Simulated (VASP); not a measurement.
P:

```
CELL_PARAMETERS angstrom
1.72573 0.99635 3.12968
-1.72573 0.99635 3.12968
0.00000 -1.99270 3.12968
ATOMIC_POSITIONS crystal
P 0.22708 0.22708 0.22708
P 0.77292 0.77292 0.77292
```

```yaml
Program: VASP 6.6.1
Task: relaxation of cell and atoms
Functional: PBEsol
Potentials_or_basis: VASP PAW PBE potentials, release 64 (P)
Cutoff: 500 eV
k_mesh: 8 × 8 × 8
Occupations: fermi-dirac, width 0.05 eV
Spin: no spin polarisation
```

At the start: pressure -1.6 GPa; volume 16.14 Å³/atom.

Q: How do energy, volume and symmetry change on relaxing?

A: Over 12 steps the energy falls by 12.4 meV/atom and the volume is 15.13 Å³/atom (-6.3 %); space group R-3m (No. 166, to 0.1 Å) before and after.

Step by step:
```
step  energy change (eV)  largest force (eV/Å)  pressure (GPa)  volume (Å³)
   1              0.0000                0.2084           -1.57        32.29
   2             -0.0098                0.2314           -0.54        31.55
   3             -0.0158                0.2733            2.02        30.24
   4             -0.0162                0.2652            1.28        30.54
   5             -0.0219                0.1034            0.48        30.46
   6             -0.0237                0.0024           -0.05        30.39
   7             -0.0238                0.0354           -0.19        30.37
   8             -0.0238                0.0294           -0.16        30.37
   9             -0.0242                0.0213           -0.04        30.31
  10             -0.0246                0.0045            0.25        30.18
  11             -0.0246                0.0027            0.28        30.16
  12             -0.0247                0.0176           -0.11        30.26
```

Final structure:
```xyz
2
Lattice="1.7129 0.9889 2.9775 -1.7129 0.9889 2.9775 0.0000 -1.9779 2.9775" Properties=species:S:1:pos:R:3 pbc="T T T"
P     0.0000    0.0000    2.0813
P     0.0000    0.0000    6.8511
```

Caveat: the PAW data sets were made with another functional, which shifts forces and pressure a little.

Time and hardware: the PBEsol cell relaxation behind this (2 atoms in its input) needed 3.2 min on one MPI rank of Intel Xeon 8481C. Command: `mpirun -np 1 vasp_std > vasp.out`. The host was shared with other jobs, which can slow a run.
